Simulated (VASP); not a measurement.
Hg2SeCl6 (a cell with a defect): single point with PBE

The system is Hg2SeCl6 (a cell with a defect).

```
Hg Se Cl
1.0
    -0.08826    4.97342    4.87413
     4.86834   -0.07000    4.85586
     4.96942    5.05624   -0.17108
Hg Se Cl
2 1 6
Direct
  0.25216 0.25694 0.23564
  0.73411 0.75636 0.75088
  0.00096 0.99717 0.99925
  0.75293 0.24413 0.25825
  0.24987 0.74043 0.24260
  0.24614 0.74550 0.76182
  0.75551 0.23434 0.77296
  0.25362 0.25296 0.76362
  0.74690 0.76617 0.24114
```

- Program: VASP 6.6.1
- Task: single point
- Functional: PBE
- Potentials or basis: VASP PAW PBE potentials, release 64 (Hg, Se, Cl)
- Cutoff: 520 eV
- k mesh: 3 × 3 × 3
- Occupations: fermi-dirac, width 0.1 eV
- Spin: no spin polarisation
- Dipole correction: no
- Further INCAR settings: ALGO = Normal; EDIFF = 1e-06; NBANDS = 46

```
Pressure               : -1.4 GPa
Largest force          : 0.537 eV/Å
Band gap on the k mesh : zero (band 36 reaches 0.59 eV, above the bottom of band 37 at -0.32 eV)
```

Forces on the atoms (eV/Å):
```
Hg  -0.030 -0.067  0.032
Hg   0.034 -0.043 -0.007
Se   0.304  0.335  0.071
Cl  -0.485  0.068  0.088
Cl   0.025 -0.276 -0.003
Cl   0.342 -0.103  0.043
Cl  -0.030  0.042  0.121
Cl  -0.049  0.026 -0.534
Cl  -0.112  0.019  0.188
```

Stress tensor (GPa, compression positive):
```
-1.61  0.10  0.23
 0.10 -1.04 -0.02
 0.23 -0.02 -1.42
```

Levels at points of the mesh, in eV from the Fermi level:
| k point | band 34 | band 35 | band 36 | band 37 | band 38 | band 39 |
| --- | --- | --- | --- | --- | --- | --- |
| (0.00, 0.00, 0.00) | -1.12 | -0.85 | -0.80 | -0.74 | 2.02 | 2.09 |

Wall time 120 s on 1 thread of Intel(R) Xeon(R) 6975P-C (Granite Rapids), with other jobs on the host, peak memory 0.47 GiB.

Caveat: the k points lie up to 0.37 Å⁻¹ apart; spin-orbit coupling is left out, which moves the levels of the heavy elements.
